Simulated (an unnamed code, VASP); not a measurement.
One calculation of Co, two programs

```
Co
1.0
     2.51900    0.00000    0.00000
    -1.25950    2.18152    0.00000
     0.00000    0.00000   27.22750
Co
6
Direct
  0.66667 0.33333 0.31218
  0.33333 0.66667 0.38731
  0.66667 0.33333 0.46244
  0.33333 0.66667 0.53499
  0.66667 0.33333 0.60985
  0.33333 0.66667 0.68091
```

Alike in both runs: task single point; functional PBE; k mesh 24 × 24 × 1; occupations gaussian, width 0.1 eV; collinear spin.

```csv
,VASP,unnamed code
version,VASP 6.6.1,unnamed code
potentials or method,"VASP PAW PBE potentials, release 64 (Co)","scalar-relativistic, plane waves, PAW"
plane-wave cutoff (eV),520,420
valence electrons in the cell,54,102
```

```csv
,VASP,unnamed code,unnamed code less VASP
gap on the k mesh at the Fermi level (eV),none,none,-
rms of the force components (eV/Å),0.186,0.185,-0.0011
net moment per atom (μB),1.67,1.67,+0.005
size of the moment on the site where the two differ most (μB),1.67,1.73,+0.064
```

Site moments also hang on the region over which each program counts them. Atom by atom the forces differ by 0.009 eV/Å (rms over components). A gap of «none» marks a metal or a gap that the smearing closes. VASP's potentials hold 54 valence electrons a cell and the unnamed code's 102, so a difference there can come from the potentials and not from the codes. The unnamed code's warnings: published levels not confirmed, stability check not made, xc potential rough in thin density.

How long it took:

|  | VASP | unnamed code |
| --- | --- | --- |
| wall time | not given | 274 s |
| run on | 1 core | 2 threads |
| processor | AMD EPYC (Zen 3) | Arm Neoverse N1 |
| launch command | `mpirun -np 1 vasp_std > vasp.out` | `dft run input.yaml --threads 2 --pin off --max-ram 4423MiB --backend cpu --events-out ev --progress --plain --runs-dir out` |

Each run was timed once on a host shared with other jobs, which can slow it. A run may also have computed things that aren't shown. The unnamed code was a development build.
